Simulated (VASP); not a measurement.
# AcS2 (Fm-3m) in VASP: further runs

AcS2 is run at these levels: PBEsol; tasks: single point.

All numbers are computed with VASP 6.6.1; they aren't measurements. Logs are shortened: lines on timing, memory, paths and dates and some standing lists are left out, and cuts for length are marked.

## (1) The cell of the first run

It takes space group Fm-3m (No. 225, cubic). The conventional cell has a = 7.678 Å, b = 7.678 Å, c = 7.678 Å, α = 90.00°, β = 90.00°, γ = 90.00°. Within 4.4 Å of Ac (site symmetry m-3m) lie 8 S at 3.32 Å. Within 4.4 Å of S (site symmetry -43m) lie 4 Ac at 3.32 Å and 6 S at 3.84 Å.

## (2) Single point, PBEsol

The input, INCAR:

```
SYSTEM = AcS2
PREC     = Accurate       ! precision mode
ENCUT    = 520            ! plane-wave cutoff, eV
EDIFF    = 1E-6           ! SCF threshold, eV
ISMEAR   = 0              ! smearing method
SIGMA    = 0.05           ! smearing width, eV
LREAL    = .FALSE.        ! projectors in reciprocal space
LASPH    = .TRUE.         ! aspherical terms in the spheres
NELM     = 100            ! most SCF steps
ALGO     = Normal         ! electronic algorithm
ISIF     = 2              ! what is computed and relaxed
LWAVE    = .FALSE.        ! write WAVECAR
LCHARG   = .FALSE.        ! write CHGCAR
GGA      = PS             ! functional
NBANDS   = 18             ! bands
```

The input, KPOINTS:

```
Automatic mesh
0
G
  4 4 4
  0 0 0
```

The input, POSCAR:

```
AcS2
1.0
    0.0000000000      3.8390260840      3.8390260840
    3.8390260840      0.0000000000      3.8390260840
    3.8390260840      3.8390260840      0.0000000000
Ac S
1 2
Direct
    0.0000000000      0.0000000000      0.0000000000
    0.2500000000      0.2500000000      0.2500000000
    0.7500000000      0.7500000000      0.7500000000
```

Potentials or basis: VASP PAW PBE potentials, release 64 (Ac, S).

Run with:

```
$ cat potpaw_PBE.64/Ac/POTCAR potpaw_PBE.64/S/POTCAR > POTCAR
$ mpirun -np 1 vasp_std > vasp.out
```

OUTCAR:

```text
SYSTEM = AcS2
   PREC = Accurate
   ENCUT = 520
   EDIFF = 1E-6
   ISMEAR = 0
   LREAL = .FALSE.
   LASPH = .TRUE.
   NELM = 100
   ISIF = 2
   GGA = PS

 ion  position               nearest neighbor table
   1  0.000  0.000  0.000-
   2  0.250  0.250  0.250-
   3  0.750  0.750  0.750-

  LATTYP: Found a face centered cubic cell.
 ALAT       =     7.6780521680

  Lattice vectors:

 A1 = (   0.0000000000,   3.8390260840,   3.8390260840)
 A2 = (   3.8390260840,   0.0000000000,   3.8390260840)
 A3 = (   3.8390260840,   3.8390260840,   0.0000000000)

Analysis of symmetry for initial positions (statically):
=====================================================================
 Subroutine PRICEL returns:
 Original cell was already a primitive cell.

 Routine SETGRP: Setting up the symmetry group for a
 face centered cubic supercell.

 Subroutine GETGRP returns: Found 48 space group operations
 (whereof 48 operations were pure point group operations)
 out of a pool of 48 trial point group operations.

The static configuration has the point symmetry O_h .

Analysis of symmetry for dynamics (positions and initial velocities):
=====================================================================
 Subroutine PRICEL returns:
 Original cell was already a primitive cell.

 Routine SETGRP: Setting up the symmetry group for a
 face centered cubic supercell.

 Subroutine GETGRP returns: Found 48 space group operations
 (whereof 48 operations were pure point group operations)
 out of a pool of 48 trial point group operations.

The dynamic configuration has the point symmetry O_h .

 Subroutine INISYM returns: Found 48 space group operations
 (whereof 48 operations are pure point group operations),
 and found     1 'primitive' translations

----------------------------------------------------------------------------------------

                                     Primitive cell

  volume of cell :     113.1601

  direct lattice vectors                    reciprocal lattice vectors
     0.000000000  3.839026084  3.839026084    -0.130241366  0.130241366  0.130241366
     3.839026084  0.000000000  3.839026084     0.130241366 -0.130241366  0.130241366
     3.839026084  3.839026084  0.000000000     0.130241366  0.130241366 -0.130241366

  length of vectors
     5.429202754  5.429202754  5.429202754     0.225584663  0.225584663  0.225584663

  position of ions in fractional coordinates (direct lattice)
     0.000000000  0.000000000  0.000000000
     0.250000000  0.250000000  0.250000000
     0.750000000  0.750000000  0.750000000

  ion indices of the primitive-cell ions
   primitive index   ion index
                 1           1
                 2           2
                 3           3

----------------------------------------------------------------------------------------

 KPOINTS: Automatic mesh

Automatic generation of k-mesh.
 Grid dimensions read from file:
 generate k-points for:    4    4    4

 Generating k-lattice:

  Cartesian coordinates                     Fractional coordinates (reciprocal lattice)
    -0.032560341  0.032560341  0.032560341     0.250000000  0.000000000  0.000000000
     0.032560341 -0.032560341  0.032560341     0.000000000  0.250000000  0.000000000
     0.032560341  0.032560341 -0.032560341     0.000000000  0.000000000  0.250000000

  Length of vectors
     0.056396166  0.056396166  0.056396166

  Shift w.r.t. Gamma in fractional coordinates (k-lattice)
     0.000000000  0.000000000  0.000000000

 Subroutine IBZKPT returns following result:
 ===========================================

 Found      8 irreducible k-points:

 Following reciprocal coordinates:
            Coordinates               Weight
  0.000000  0.000000  0.000000      1.000000
  0.250000  0.000000  0.000000      8.000000
  0.500000  0.000000  0.000000      4.000000
  0.250000  0.250000  0.000000      6.000000
  0.500000  0.250000  0.000000     24.000000
 -0.250000  0.250000  0.000000     12.000000
  0.500000  0.500000  0.000000      3.000000
 -0.250000  0.500000  0.250000      6.000000
   k-points           NKPTS =      8   k-points in BZ     NKDIM =      8   number of bands    NBANDS=     18
   number of dos      NEDOS =    301   number of ions     NIONS =      3
   total plane-waves  NPLWV =  64000
   dimension x,y,z NGX =    40 NGY =   40 NGZ =   40
   dimension x,y,z NGXF=    80 NGYF=   80 NGZF=   80
   ions per type =               1   2
   NGX,Y,Z   is equivalent  to a cutoff of  12.25, 12.25, 12.25 a.u.
   NGXF,Y,Z  is equivalent  to a cutoff of  24.50, 24.50, 24.50 a.u.
 SYSTEM =  AcS2
   PREC   = accura    normal or accurate (medium, high low for compatibility)
   ISTART =      0    job   : 0-new  1-cont  2-samecut
   ICHARG =      2    charge: 1-file 2-atom 10-const
   ISPIN  =      1    spin polarized calculation?
   LNONCOLLINEAR =      F non collinear calculations
   LSORBIT =      F    spin-orbit coupling
   LASPH  =      T    aspherical Exc in radial PAW
   ENCUT  =  520.0 eV  38.22 Ry    6.18 a.u.  10.09 10.09 10.09*2*pi/ulx,y,z
   NELM   =    100;   NELMIN=  2; NELMDL= -5     # of ELM steps
   EDIFF  = 0.1E-05   stopping-criterion for ELM
   LREAL  =      F    real-space projection
   EDIFFG = 0.1E-04   stopping-criterion for IOM
   NSW    =      0    number of steps for IOM
   IBRION =     -1    ionic relax: 0-MD 1-quasi-New 2-CG
   NFREE  =      0    steps in history (QN), initial steepest desc. (CG)
   ISIF   =      2    stress and relaxation
   ISYM   =      2    0-nonsym 1-usesym 2-fastsym
   POTIM  = 0.5000    time-step for ionic-motion
   TEBEG  =    0.0;   TEEND  =   0.0 temperature during run
   PSTRESS=    0.0 pullay stress
   NELECT =      23.0000    total number of electrons
   NUPDOWN=      -1.0000    fix difference up-down
   EMIN   =  10.00;   EMAX   =-10.00  energy-range for DOS
[... 5 lines left out ...]
     AMIX     =   0.40;   BMIX     =  1.00
     AMIX_MAG =   1.60;   BMIX_MAG =  1.00
  volume/ion in A,a.u.               =      37.72       254.55
  Fermi-wavevector in a.u.,A,eV,Ry     =   0.962542  1.818941 12.605624  0.926487
  Thomas-Fermi vector in A             =   2.092010
   LORBIT       =      0    0 simple, 1 ext, 2 COOP (PROOUT), +10 PAW based schemes
   GGA     = PS    functional components
   LHFCALC =     F    Hartree Fock is set to
   AEXX    =    0.0000 exact exchange contribution
   IVDW    =     0    specifies the selected vdW correction
   LEPSILON=     F    determine dielectric tensor
   LRPA    =     F    only Hartree local field effects (RPA)
 non-spin polarized calculation
 Gauss-broadening in eV      SIGMA  =   0.05
  energy-cutoff  :      520.00
  volume of cell :      113.16
 maximum number of plane-waves:      3071
   NGX = 21   NGY = 21   NGZ = 21

 number of electron      22.9999999 magnetization

 Free energy of the ion-electron system (eV)
  ---------------------------------------------------
  ext. energy  EPLUGINS =         0.00000000
  ---------------------------------------------------
  free energy    TOTEN  =       -16.75146457 eV

  energy without entropy =      -16.74478506  energy(sigma->0) =      -16.74812481

 E-fermi :   1.5308     XC(G=0):  -8.1814

 val. band max:        1.3968103564   @ k =  -0.2500   0.5000   0.2500
 cond. band min:       1.5596492423   @ k =   0.2500   0.2500   0.0000
 fundamental gap:      0.1628388859
 Fermi energy:         1.5307516104

 k-point     1 :       0.0000    0.0000    0.0000
  band No.  band energies     occupation
      1     -33.0629      2.00000
      2     -12.6047      2.00000
      3     -12.6047      2.00000
      4     -12.6047      2.00000
      5      -9.3458      2.00000
      6      -8.5372      2.00000
      7      -0.3950      2.00000
      8      -0.3950      2.00000
      9      -0.3950      2.00000
     10       1.5652      0.33058
     11       1.5652      0.33058
     12       1.5652      0.33058
     13       4.9126      0.00000
     14       5.0349      0.00000
     15       5.0349      0.00000
     16       7.7440      0.00000
     17       7.7476      0.00000
     18       7.7504      0.00000

 k-point     2 :       0.2500    0.0000    0.0000
  band No.  band energies     occupation
      1     -33.0623      2.00000
      2     -12.7017      2.00000
      3     -12.6122      2.00000
      4     -12.6122      2.00000
      5      -9.1106      2.00000
      6      -8.6381      2.00000
      7      -0.1668      2.00000
      8      -0.1668      2.00000
      9       0.1020      2.00000
     10       0.8328      2.00000
     11       1.2564      2.00000
     12       1.2564      2.00000
     13       5.4132      0.00000
     14       5.4132      0.00000
     15       6.1136      0.00000
     16       6.6131      0.00000
     17       7.3428      0.00000
     18       7.3483      0.00000

 k-point     3 :       0.5000    0.0000    0.0000
  band No.  band energies     occupation
      1     -33.0616      2.00000
      2     -12.7887      2.00000
      3     -12.6196      2.00000
      4     -12.6196      2.00000
      5      -8.9734      2.00000
      6      -8.6300      2.00000
      7       0.1291      2.00000
      8       0.1291      2.00000
      9       0.2485      2.00000
     10       0.6475      2.00000
     11       0.9457      2.00000
     12       0.9457      2.00000
     13       5.5235      0.00000
     14       5.5235      0.00000
     15       6.2890      0.00000
     16       6.5767      0.00000
     17       7.4322      0.00000
     18       7.4329      0.00000

 k-point     4 :       0.2500    0.2500    0.0000
  band No.  band energies     occupation
      1     -33.0620      2.00000
      2     -12.7180      2.00000
      3     -12.6224      2.00000
      4     -12.6224      2.00000
      5      -9.0084      2.00000
      6      -8.6909      2.00000
      7      -0.1550      2.00000
      8      -0.1550      2.00000
      9       0.0520      2.00000
     10       0.5056      2.00000
     11       1.5596      0.41373
     12       1.5596      0.41373
     13       5.0764      0.00000
     14       5.4271      0.00000
     15       6.6246      0.00000
     16       6.9522      0.00000
     17       6.9522      0.00000
     18       7.4180      0.00000

 k-point     5 :       0.5000    0.2500    0.0000
  band No.  band energies     occupation
      1     -33.0614      2.00000
      2     -12.7688      2.00000
      3     -12.6682      2.00000
      4     -12.6298      2.00000
      5      -8.8318      2.00000
      6      -8.7107      2.00000
      7      -0.4891      2.00000
      8       0.0434      2.00000
      9       0.1791      2.00000
     10       1.1303      2.00000
     11       1.2718      2.00000
     12       1.3260      2.00000
     13       5.2387      0.00000
     14       5.7834      0.00000
     15       6.2714      0.00000
     16       6.5924      0.00000
     17       7.1348      0.00000
     18       7.3930      0.00000

 k-point     6 :      -0.2500    0.2500    0.0000
  band No.  band energies     occupation
      1     -33.0616      2.00000
      2     -12.7361      2.00000
      3     -12.6775      2.00000
      4     -12.6196      2.00000
      5      -8.8801      2.00000
      6      -8.7163      2.00000
      7      -0.2550      2.00000
      8       0.0677      2.00000
      9       0.3244      2.00000
     10       0.6793      2.00000
     11       0.8583      2.00000
     12       1.5792      0.17037
     13       5.3009      0.00000
     14       5.7839      0.00000
     15       6.2372      0.00000
     16       6.7581      0.00000
     17       7.1607      0.00000
     18       7.3650      0.00000

 k-point     7 :       0.5000    0.5000    0.0000
  band No.  band energies     occupation
      1     -33.0612      2.00000
      2     -12.8175      2.00000
      3     -12.6400      2.00000
      4     -12.6400      2.00000
      5      -8.8322      2.00000
      6      -8.6564      2.00000
      7      -0.9568      2.00000
      8       0.2332      2.00000
      9       0.2332      2.00000
     10       1.3263      2.00000
     11       1.3263      2.00000
     12       1.7905      0.00000
     13       4.7251      0.00000
     14       5.9639      0.00000
     15       6.1606      0.00000
     16       6.8617      0.00000
     17       6.9903      0.00000
     18       7.1078      0.00000

 k-point     8 :      -0.2500    0.5000    0.2500
  band No.  band energies     occupation
      1     -33.0612      2.00000
      2     -12.7313      2.00000
      3     -12.7313      2.00000
      4     -12.6403      2.00000
      5      -8.7412      2.00000
      6      -8.7412      2.00000
      7      -0.6741      2.00000
      8      -0.1820      2.00000
      9       0.7225      2.00000
     10       0.7225      2.00000
     11       1.3968      1.99985
     12       1.7003      0.00000
     13       5.4682      0.00000
     14       5.7127      0.00000
     15       6.1988      0.00000
     16       6.1988      0.00000
     17       7.1175      0.00000
     18       7.3556      0.00000

------------------------ aborting loop because EDIFF is reached ----------------------------------------

  FORCE on cell =-STRESS in cart. coord.  units (eV):
  Direction    XX          YY          ZZ          XY          YZ          ZX
  --------------------------------------------------------------------------------------
  -------------------------------------------------------------------------------------
  Total       -7.0450260     -7.0450260     -7.0450260      0.0000000     -0.0000000      0.0000000
  in kB      -99.7470360    -99.7470360    -99.7470360      0.0000000     -0.0000000      0.0000000
  external PRESSURE =     -99.7470360 kB  Pullay stress =       0.0000000 kB

 VOLUME and BASIS-vectors are now :
 -----------------------------------------------------------------------------
  energy-cutoff  :      520.00
  volume of cell :      113.16
      direct lattice vectors                 reciprocal lattice vectors
     0.000000000  3.839026084  3.839026084    -0.130241366  0.130241366  0.130241366
     3.839026084  0.000000000  3.839026084     0.130241366 -0.130241366  0.130241366
     3.839026084  3.839026084  0.000000000     0.130241366  0.130241366 -0.130241366

 POSITION                                       TOTAL-FORCE (eV/Angst)
 -----------------------------------------------------------------------------------
      0.00000      0.00000      0.00000        -0.000000      0.000000     -0.000000
      1.91951      1.91951      1.91951        -0.000000     -0.000000      0.000000
      5.75854      5.75854      5.75854         0.000000      0.000000      0.000000
 -----------------------------------------------------------------------------------
    total drift:                               -0.000000     -0.000000      0.000000

  FREE ENERGIE OF THE ION-ELECTRON SYSTEM (eV)
  ---------------------------------------------------
  free  energy   TOTEN  =       -16.7514645695 eV

  energy  without entropy=      -16.7447850590  energy(sigma->0) =      -16.74812481
```

Wall time 16 s (1 thread of Intel Xeon Platinum 8488C (Sapphire Rapids), shared host); peak memory 0.24 GiB.

What came out:

* Free energy: -16.7515 eV
* Pressure: -10.0 GPa
* Band gap on the k mesh: zero (an odd number of electrons rules out a gap without spin polarisation)

Levels at points of the mesh, in eV from the Fermi level:
| k point | band 7 | band 8 | band 9 | band 10 | band 11 | band 12 | band 13 | band 14 | band 15 | band 16 |
| --- | --- | --- | --- | --- | --- | --- | --- | --- | --- | --- |
| (0.00, 0.00, 0.00) | -1.93 | -1.93 | -1.93 | 0.03 | 0.03 | 0.03 | 3.38 | 3.50 | 3.50 | 6.21 |
| (0.50, 0.00, 0.00) | -1.40 | -1.40 | -1.28 | -0.88 | -0.59 | -0.59 | 3.99 | 3.99 | 4.76 | 5.05 |
| (0.50, 0.50, 0.00) | -2.49 | -1.30 | -1.30 | -0.20 | -0.20 | 0.26 | 3.19 | 4.43 | 4.63 | 5.33 |

Caveat: the cell stands under tension; the PAW data sets were made with another functional, which shifts forces and pressure a little; spin-orbit coupling is left out, which moves the levels of the heavy elements; an odd number of electrons without spin polarisation forces a metal; a magnetic or distorted state may lie lower.

## (3) Single point, PBEsol

This run uses another cell than the first one, of 27.84 Å³/atom.

The input, INCAR:

```
SYSTEM = AcS2
ALGO = Normal ; EDIFF = 1E-6
ENCUT = 520 ; GGA = PS
ISIF = 2 ; ISMEAR = 0
LASPH = .TRUE. ; LCHARG = .FALSE.
LREAL = .FALSE. ; LWAVE = .FALSE.
NBANDS = 18 ; NELM = 100
PREC = Accurate ; SIGMA = 0.05
```

The input, KPOINTS:

```
k-points
0
G
  8 8 8
  0 0 0
```

The input, POSCAR:

```
AcS2
1.0
    0.0000000000      3.4693345229      3.4693345229
    3.4693345229      0.0000000000      3.4693345229
    3.4693345229      3.4693345229      0.0000000000
Ac S
1 2
Direct
    0.0000000000      0.0000000000      0.0000000000
    0.2500000000      0.2500000000      0.2500000000
    0.7500000000      0.7500000000      0.7500000000
```

Potentials or basis: VASP PAW PBE potentials, release 64 (Ac, S).

Run with:

```
$ cat potpaw_PBE.64/Ac/POTCAR potpaw_PBE.64/S/POTCAR > POTCAR
$ mpirun -np 1 vasp_std > vasp.out
```

Wall time 29 s (1 thread of Intel Xeon Platinum 8488C (Sapphire Rapids), shared host); peak memory 0.23 GiB.

The run converged. Its results:

| Quantity | Value |
| --- | --- |
| Free energy | -17.8803 eV |
| Pressure | 0.0 GPa |
| Band gap on the k mesh | zero (an odd number of electrons rules out a gap without spin polarisation) |

Levels at points of the mesh, in eV from the Fermi level:
| k point | band 8 | band 9 | band 10 | band 11 | band 12 | band 13 | band 14 | band 15 |
| --- | --- | --- | --- | --- | --- | --- | --- | --- |
| (0.00, 0.00, 0.00) | -2.93 | -2.93 | 0.04 | 0.04 | 0.04 | 3.57 | 3.57 | 4.83 |
| (0.50, 0.00, 0.00) | -2.22 | -1.55 | -1.18 | -0.70 | -0.70 | 4.46 | 4.46 | 5.14 |
| (0.50, 0.50, 0.00) | -1.56 | -1.56 | -0.35 | -0.35 | 0.30 | 3.35 | 5.50 | 5.63 |

Caveat: the PAW data sets were made with another functional, which shifts forces and pressure a little; spin-orbit coupling is left out, which moves the levels of the heavy elements; an odd number of electrons without spin polarisation forces a metal; a magnetic or distorted state may lie lower.

The gap in the log of VASP goes by the Fermi energy; the results here count the filled bands.